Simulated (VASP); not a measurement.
# Cs (Pm-3m) in VASP: single point with LDA

Aim: the single point of Cs with LDA.

All numbers are computed with VASP 6.6.1; they aren't measurements. Logs are shortened: lines on timing, memory, paths and dates and some standing lists are left out, and cuts for length are marked.

**1. The cell of the first run**

It takes space group Pm-3m (No. 221, cubic). The conventional cell has a = 5.473 Å, b = 5.473 Å, c = 5.473 Å, α = 90.00°, β = 90.00°, γ = 90.00°.

This isn't the form of Cs at room conditions, which is bcc.

**2. Single point, LDA**

Contents of INCAR:

```
PREC = Accurate
ENCUT = 500
EDIFF = 1E-6
ISMEAR = -1
SIGMA = 0.05
LREAL = F
LASPH = T
NELM = 120
ALGO = Normal
ISIF = 2
LWAVE = F
LCHARG = F
GGA = CA
NBANDS = 10
GGA_COMPAT = F
```

Contents of KPOINTS:

```
Automatic mesh
0
Gamma
  4 4 4
```

Contents of POSCAR:

```
Cs
1.0
    5.4725400000      0.0000000000      0.0000000000
    0.0000000000      5.4725400000      0.0000000000
    0.0000000000      0.0000000000      5.4725400000
Cs
1
Direct
    0.5000000000      0.5000000000      0.5000000000
```

Potentials or basis: VASP PAW LDA potentials, release 64 (Cs_sv).

Started as:

```bash
$ cat potpaw_LDA.64/Cs_sv/POTCAR > POTCAR
$ mpirun -np 1 vasp_std > vasp.out
```

OUTCAR:

```text
PREC = Accurate
   ENCUT = 500
   EDIFF = 1E-6
   ISMEAR = -1
   LREAL = F
   LASPH = T
   NELM = 120
   ISIF = 2
   GGA = CA

 ion  position               nearest neighbor table
   1  0.500  0.500  0.500-

  LATTYP: Found a simple cubic cell.
 ALAT       =     5.4725400000

  Lattice vectors:

 A1 = (   5.4725400000,   0.0000000000,   0.0000000000)
 A2 = (   0.0000000000,   5.4725400000,   0.0000000000)
 A3 = (   0.0000000000,   0.0000000000,   5.4725400000)

Analysis of symmetry for initial positions (statically):
=====================================================================
 Subroutine PRICEL returns:
 Original cell was already a primitive cell.

 Routine SETGRP: Setting up the symmetry group for a
 simple cubic supercell.

 Subroutine GETGRP returns: Found 48 space group operations
 (whereof 48 operations were pure point group operations)
 out of a pool of 48 trial point group operations.

The static configuration has the point symmetry O_h .

Analysis of symmetry for dynamics (positions and initial velocities):
=====================================================================
 Subroutine PRICEL returns:
 Original cell was already a primitive cell.

 Routine SETGRP: Setting up the symmetry group for a
 simple cubic supercell.

 Subroutine GETGRP returns: Found 48 space group operations
 (whereof 48 operations were pure point group operations)
 out of a pool of 48 trial point group operations.

The dynamic configuration has the point symmetry O_h .

 Subroutine INISYM returns: Found 48 space group operations
 (whereof 48 operations are pure point group operations),
 and found     1 'primitive' translations

----------------------------------------------------------------------------------------

                                     Primitive cell

  volume of cell :     163.8954

  direct lattice vectors                    reciprocal lattice vectors
     5.472540000  0.000000000  0.000000000     0.182730505  0.000000000  0.000000000
     0.000000000  5.472540000  0.000000000     0.000000000  0.182730505  0.000000000
     0.000000000  0.000000000  5.472540000     0.000000000  0.000000000  0.182730505

  length of vectors
     5.472540000  5.472540000  5.472540000     0.182730505  0.182730505  0.182730505

  position of ions in fractional coordinates (direct lattice)
     0.500000000  0.500000000  0.500000000

  ion indices of the primitive-cell ions
   primitive index   ion index
                 1           1

[... 63 lines left out ...]
   ISYM   =      2    0-nonsym 1-usesym 2-fastsym
   POTIM  = 0.5000    time-step for ionic-motion
   TEBEG  =    0.0;   TEEND  =   0.0 temperature during run
   PSTRESS=    0.0 pullay stress
   NELECT =       9.0000    total number of electrons
   NUPDOWN=      -1.0000    fix difference up-down
   EMIN   =  10.00;   EMAX   =-10.00  energy-range for DOS
   EFERMI =   0.00;   METHOD = LEGACY
   ISMEAR =    -1;   SIGMA  =   0.05  broadening in eV -4-tet -1-fermi 0-gaus
   EFERMI_NEDOS =   21; number of points for ismear=-14 and -15
   IALGO  =     38    algorithm
   IMIX   =      4    mixing-type and parameters
     AMIX     =   0.40;   BMIX     =  1.00
     AMIX_MAG =   1.60;   BMIX_MAG =  1.00
  volume/ion in A,a.u.               =     163.90      1106.02
  Fermi-wavevector in a.u.,A,eV,Ry     =   0.622253  1.175887  5.268153  0.387198
  Thomas-Fermi vector in A             =   1.682044
   LORBIT       =      0    0 simple, 1 ext, 2 COOP (PROOUT), +10 PAW based schemes
   GGA     = CA    functional components
   LHFCALC =     F    Hartree Fock is set to
   AEXX    =    0.0000 exact exchange contribution
   IVDW    =     0    specifies the selected vdW correction
   LEPSILON=     F    determine dielectric tensor
   LRPA    =     F    only Hartree local field effects (RPA)
 non-spin polarized calculation
  energy-cutoff  :      500.00
  volume of cell :      163.90
 maximum number of plane-waves:      4224
 NGX is ok and might be reduce to    40

 number of electron       9.0000000 magnetization

 Free energy of the ion-electron system (eV)
  ---------------------------------------------------
  ext. energy  EPLUGINS =         0.00000000
  ---------------------------------------------------
  free energy    TOTEN  =        -0.80546737 eV

  energy without entropy =       -0.79672693  energy(sigma->0) =       -0.80109715

 E-fermi :  -0.3294     XC(G=0):  -4.6783

 val. band max:       -0.6468574226   @ k =   0.2500   0.2500   0.2500
 cond. band min:      -0.2493363689   @ k =   0.5000   0.2500   0.0000
 fundamental gap:      0.3975210537
 Fermi energy:        -0.3294427313

 k-point     1 :       0.0000    0.0000    0.0000
  band No.  band energies     occupation
      1     -24.5505      2.00000
      2     -11.3050      2.00000
      3     -11.3050      2.00000
      4     -11.3050      2.00000
      5      -1.7588      2.00000
      6       0.9208      0.00000
      7       0.9208      0.00000
      8       3.1775      0.00000
      9       3.1775      0.00000
     10       3.1775      0.00000
[... 105 lines left out ...]
 k-point    10 :       0.5000    0.5000    0.5000
  band No.  band energies     occupation
      1     -24.5448      2.00000
      2     -11.3593      2.00000
      3     -11.3593      2.00000
      4     -11.3593      2.00000
      5       0.7736      0.00000
      6       0.7736      0.00000
      7       0.7736      0.00000
      8       2.4816      0.00000
      9       2.4816      0.00000
     10       2.4819      0.00000

------------------------ aborting loop because EDIFF is reached ----------------------------------------

  FORCE on cell =-STRESS in cart. coord.  units (eV):
  Direction    XX          YY          ZZ          XY          YZ          ZX
  --------------------------------------------------------------------------------------
  -------------------------------------------------------------------------------------
  Total       -0.4132482     -0.4132482     -0.4132482      0.0000000     -0.0000000      0.0000000
  in kB       -4.0397519     -4.0397519     -4.0397519      0.0000000     -0.0000000      0.0000000
  external PRESSURE =      -4.0397519 kB  Pullay stress =       0.0000000 kB

 VOLUME and BASIS-vectors are now :
 -----------------------------------------------------------------------------
  energy-cutoff  :      500.00
  volume of cell :      163.90
      direct lattice vectors                 reciprocal lattice vectors
     5.472540000  0.000000000  0.000000000     0.182730505  0.000000000  0.000000000
     0.000000000  5.472540000  0.000000000     0.000000000  0.182730505  0.000000000
     0.000000000  0.000000000  5.472540000     0.000000000  0.000000000  0.182730505

 POSITION                                       TOTAL-FORCE (eV/Angst)
 -----------------------------------------------------------------------------------
      2.73627      2.73627      2.73627         0.000000      0.000000      0.000000
 -----------------------------------------------------------------------------------
    total drift:                                0.000000      0.000000     -0.000000

  FREE ENERGIE OF THE ION-ELECTRON SYSTEM (eV)
  ---------------------------------------------------
  free  energy   TOTEN  =        -0.8054673657 eV

  energy  without entropy=       -0.7967269290  energy(sigma->0) =       -0.80109715
```

stdout:

```text
POSCAR found type information on POSCAR Cs
 POSCAR found :  1 types and       1 ions
 scaLAPACK will be used
 LDA part: xc-table for (Slater(with rela. corr.)+CA(PZ))
 , standard interpolation
 POSCAR, INCAR and KPOINTS ok, starting setup
 FFT: planning ... GRIDC
 FFT: planning ... GRID_SOFT
 FFT: planning ... GRID
 WAVECAR not read
 entering main loop
```

Wall time 12 s (1 thread of Intel Xeon (Emerald Rapids), shared host); peak memory 0.19 GiB.

Results:

```
Free energy            : -0.8055 eV
Pressure               : -0.4 GPa
Band gap on the k mesh : zero (an odd number of electrons rules out a gap without spin polarisation)
```

Caveat: spin-orbit coupling is left out, which moves the levels of the heavy elements.

The gap in the log of VASP goes by the Fermi energy; the results here count the filled bands.